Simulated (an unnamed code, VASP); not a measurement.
**N: VASP beside the unnamed code**

Contents of INCAR:

```
SYSTEM = N
  PREC = Accurate
  ENCUT = 1000
  EDIFF = 1E-6
  ISMEAR = 0
  SIGMA = 0.01
  LREAL = .FALSE.
  LASPH = .TRUE.
  NELM = 120
  ALGO = Normal
  ISIF = 2
  LWAVE = .FALSE.
  LCHARG = .FALSE.
  GGA = PE
  NBANDS = 12
  GGA_COMPAT = .FALSE.
  NELMDL = -8
```

Contents of KPOINTS:

```
Automatic mesh
0
G
  1 1 1
  0 0 0
```

File POSCAR:

```
N
1.0
   11.0000000000      0.0000000000      0.0000000000
    0.0000000000     11.5000000000      0.0000000000
    0.0000000000      0.0000000000     12.0000000000
N
2
Direct
    0.5000000000      0.5000000000      0.4540848880
    0.5000000000      0.5000000000      0.5434151120
```

Input for the unnamed code:

```yaml
crystal:
  lattice:
    - [11.0, 0.0, 0.0]
    - [0.0, 11.5, 0.0]
    - [0.0, 0.0, 12.0]
  atoms:
    - { symbol: "N", position: [0.5, 0.5, 0.454084888] }
    - { symbol: "N", position: [0.5, 0.5, 0.543415112] }
scf:
  occupations: { method: fixed }
output:
  forces: true
  stress: false
hamiltonian:
  xc: pbe
kpoints:
  mp_grid: { grid: [1, 1, 1] }
basis:
  ecutwfc: 600
```

Alike in both runs: task single point; functional PBE; k mesh 1 × 1 × 1; no spin polarisation.

|  | VASP | unnamed code |
| --- | --- | --- |
| version | VASP 6.6.1 | unnamed code |
| potentials or method | VASP PAW PBE potentials, release 64 (N_h) | scalar-relativistic, plane waves, PAW |
| plane-wave cutoff (eV) | 1000 | 600 |
| occupations | gaussian, width 0.01 eV | fixed |
| valence electrons in the cell | 10 | 10 |

The unnamed code gave:

| Item | Value |
| --- | --- |
| rms of the force components (eV/Å) | 2.707 |

Q: Estimate VASP's values.

A: rms of the force components (eV/Å): 2.819.

Atom by atom the forces differ by 0.112 eV/Å (rms over components).

Time and hardware:

- unnamed code: 2.8 s of wall time on 4 threads of an AMD EPYC 7R43 (Zen 3), started by `dft run input.yaml --threads 4 --pin off --max-ram 10240MiB --backend cpu --events-out ev --progress --plain --runs-dir out`.

Each run was timed once on a shared host, so it is rough. A time includes anything else that the run computed. The unnamed code was a development build. These times show the scale of the cost.
